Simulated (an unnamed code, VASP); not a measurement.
## ZnO: VASP beside the unnamed code

```
Zn O
1.0
     3.18734    0.00000    0.00000
    -1.59367    2.76031    0.00000
     0.00000    0.00000    5.15283
Zn O
2 2
Direct
  0.33333 0.66667 0.97443
  0.66667 0.33333 0.47443
  0.33333 0.66667 0.40757
  0.66667 0.33333 0.90757
```

Change from the starting cell: polar distortion scaled by 0.55.

Alike in both runs: task single point; functional LDA; k mesh 9 × 9 × 6; no spin polarisation.

|  | VASP | unnamed code |
| --- | --- | --- |
| version | VASP 6.6.1 | unnamed code |
| potentials or method | VASP PAW LDA potentials, release 64 (Zn, O), cutoff 520 eV | scalar-relativistic, plane waves, PAW |
| occupations | gaussian, width 0.01 eV | fixed |
| valence electrons in the cell | 36 | 36 |

The unnamed code gave:

| Quantity | Value |
| --- | --- |
| gap on the k mesh at the Fermi level (eV) | 0.86 |
| least direct gap on the mesh (eV) | 0.86 |
| pressure (GPa) | 4.1 |
| traceless stress, the component that is largest in VASP (GPa) | -10.86 |
| rms of the force components (eV/Å) | 0.412 |

Question: Estimate VASP's values.

Answer: gap on the k mesh at the Fermi level (eV): 0.88; least direct gap on the mesh (eV): 0.88; pressure (GPa): 5.6; traceless stress, the component that is largest in VASP (GPa): -11.84; rms of the force components (eV/Å): 0.435.

LDA's correlation is that of Perdew and Zunger in VASP and of Perdew and Wang (1992) in the unnamed code. Atom by atom the forces differ by 0.023 eV/Å (rms over components).

How long it took:

- unnamed code: 2.3 s of wall time on 4 threads of an Intel Xeon 6975P-C (Granite Rapids), started by `dft run input.yaml --threads 4 --pin off --max-ram 10240MiB --backend cpu --events-out ev --progress --plain --runs-dir out`.

Each run was timed once on a host shared with other jobs, which can slow it. A run may also have computed things that aren't shown. The unnamed code was a development build. These times show the scale of the cost.
